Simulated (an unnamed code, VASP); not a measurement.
One calculation of Mo4C3, two programs

Contents of INCAR:

```
SYSTEM = Mo4C3
PREC     = Accurate       ! precision mode
ENCUT    = 600            ! plane-wave cutoff, eV
EDIFF    = 1E-6           ! SCF threshold, eV
ISMEAR   = 0              ! smearing method
SIGMA    = 0.1            ! smearing width, eV
LREAL    = .FALSE.        ! projectors in reciprocal space
LASPH    = .TRUE.         ! aspherical terms in the spheres
NELM     = 100            ! most SCF steps
ALGO     = Normal         ! electronic algorithm
ISIF     = 3              ! what is computed and relaxed
LWAVE    = .FALSE.        ! write WAVECAR
LCHARG   = .FALSE.        ! write CHGCAR
GGA      = PE             ! functional
IBRION   = 2              ! ionic algorithm
NSW      = 90             ! ionic steps
EDIFFG   = -0.04          ! ionic threshold
```

The input KPOINTS:

```
Automatic mesh
0
G
  6 6 4
  0 0 0
```

File POSCAR:

```
Mo4C3
1.0
    4.4795693300      0.0000000000      0.0000000000
   -2.2397846700      3.8794208400      0.0000000000
    0.0000000000      0.0000000000      6.5030959100
Mo C
4 3
Direct
    0.3333333300      0.6666666700      0.0000000000
    0.6666666700      0.3333333300      0.0000000000
    0.0000000000      0.0000000000      0.2350542100
    0.0000000000      0.0000000000      0.7649457900
    0.3998182200      0.0000000000      0.5000000000
    0.0000000000      0.3998182200      0.5000000000
    0.6001817800      0.6001817800      0.5000000000
```

Input for the unnamed code:

```yaml
crystal:
  lattice:
    - [4.47956933, 0.0, 0.0]
    - [-2.23978467, 3.87942084, 0.0]
    - [0.0, 0.0, 6.50309591]
  atoms:
    - { symbol: Mo, position: [0.33333333, 0.66666667, 0.0] }
    - { symbol: Mo, position: [0.66666667, 0.33333333, 0.0] }
    - { symbol: Mo, position: [0.0, 0.0, 0.23505421] }
    - { symbol: Mo, position: [0.0, 0.0, 0.76494579] }
    - { symbol: C, position: [0.39981822, 0.0, 0.5] }
    - { symbol: C, position: [0.0, 0.39981822, 0.5] }
    - { symbol: C, position: [0.60018178, 0.60018178, 0.5] }
basis:
  ecutwfc: 420
kpoints:
  mp_grid: { grid: [6, 6, 4] }
hamiltonian:
  xc: pbe
scf:
  occupations: { method: gaussian, width: 0.1 }
  lower_state_search: "off"
output:
  forces: true
  stress: true
  eigenvalues: true
relax:
  adjacent_minimum: "off"
  f_tol: 0.04
  max_steps: 70
  cell: { stress_tol: 0.4 }
```

Alike in both runs: task relaxation of cell and atoms; functional PBE; k mesh 6 × 6 × 4; occupations gaussian, width 0.1 eV; no spin polarisation.

```csv
,VASP,unnamed code
version,VASP 6.6.1,unnamed code
potentials or method,"VASP PAW PBE potentials, release 64 (Mo_sv, C)","scalar-relativistic, plane waves, PAW"
plane-wave cutoff (eV),600,420
valence electrons in the cell,68,68
```

```csv
,VASP,unnamed code,unnamed code less VASP
"gap on the k mesh at the Fermi level, each at its own relaxed structure (eV)",none,none,-
relaxed volume (Å³/atom),12.18,12.11,-0.073
relaxed length of the cell vector where the two differ most in proportion (Å),4.569,4.559,-0.0098
```

A gap of «none» marks a metal or a gap that the smearing closes.

Noted on VASP's run: the volume moved by over 15 %.

Run times:

- unnamed code: 41 s of wall time on 1 thread of an Intel Xeon 6975P-C (Granite Rapids), started by `dft run input.yaml --threads 1 --pin off --max-ram 2560MiB --backend cpu --events-out ev --progress --plain --runs-dir out`.

Each time is that of a single run on a host shared with other jobs, which can slow it. The unnamed code's time covers its whole relaxation, of 11 steps. The unnamed code was a development build.
